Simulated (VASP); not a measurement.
Set up this calculation in VASP 6.6.1, as the native input.

```yaml
Task: single point
Functional: PBE
Potentials_or_basis: VASP PAW PBE potentials, release 64 (B, As)
Cutoff: 520 eV
k_mesh: 2 × 2 × 2
Occupations: fermi-dirac, width 0.02 eV
Spin: no spin polarisation
Dipole_correction: no
Further_INCAR_settings: LREAL = Auto; ALGO = Normal; EDIFF = 1e-06; NBANDS = 46
```

The structure of BAs lies in POSCAR:

```
BAs
1.0
    0.0000000000      4.7213690000      4.7213690000
    4.7213690000      0.0000000000      4.7213690000
    4.7213690000      4.7213690000      0.0000000000
B As
8 8
Direct
   -0.0053534261     -0.0094920562      0.0076260720
    0.0086290650     -0.0126681477      0.4964799405
    0.0018329429      0.5000896986      0.0016702783
    0.0171572059      0.5052099296      0.4887456371
    0.5111809731      0.0196875101     -0.0039236501
    0.4806586818      0.0156842221      0.5005806579
    0.4992307316      0.4861766788     -0.0076940608
    0.5026696706      0.4729469355      0.5096731478
    0.2530254466      0.2530786092      0.2389606701
    0.2502891640      0.2509114412      0.7519851763
    0.2470235857      0.7498508378      0.2534668440
    0.2433820572      0.7481098173      0.7573067261
    0.7526851852      0.2538480894      0.2500570280
    0.7529813916      0.2446781855      0.7510114122
    0.7501960766      0.7485961169      0.2477960312
    0.7492932664      0.7505789105      0.7483914094
```

The input as run:

INCAR

```
ALGO = Normal ; EDIFF = 1E-6
ENCUT = 520 ; GGA = PE
ISIF = 2 ; ISMEAR = -1
LASPH = T ; LCHARG = T
LELF = T ; LREAL = Auto
LVHAR = T ; LWAVE = F
NBANDS = 46 ; NELM = 100
PREC = Accurate ; SIGMA = 0.02
```

KPOINTS

```
k-points
0
Gamma
  2 2 2
```

Potentials or basis: VASP PAW PBE potentials, release 64 (B, As).

Command:

```bash
$ cat potpaw_PBE.64/B/POTCAR potpaw_PBE.64/As/POTCAR > POTCAR
$ mpirun -np 1 vasp_std > vasp.out
```

Results of the run:

- Pressure: -3.0 GPa
- Largest force: 1.111 eV/Å
- Band gap on the k mesh: zero (band 32 reaches 7.39 eV, above the bottom of band 33 at 6.20 eV)

Caveat: the k points lie up to 0.58 Å⁻¹ apart; forces of over 1 eV/Å act on the atoms, so gaps and moduli don't describe the material at rest.

Run time: 4.5 min on 1 thread of AMD EPYC 7R13, on a shared host, peak memory 0.33 GiB.
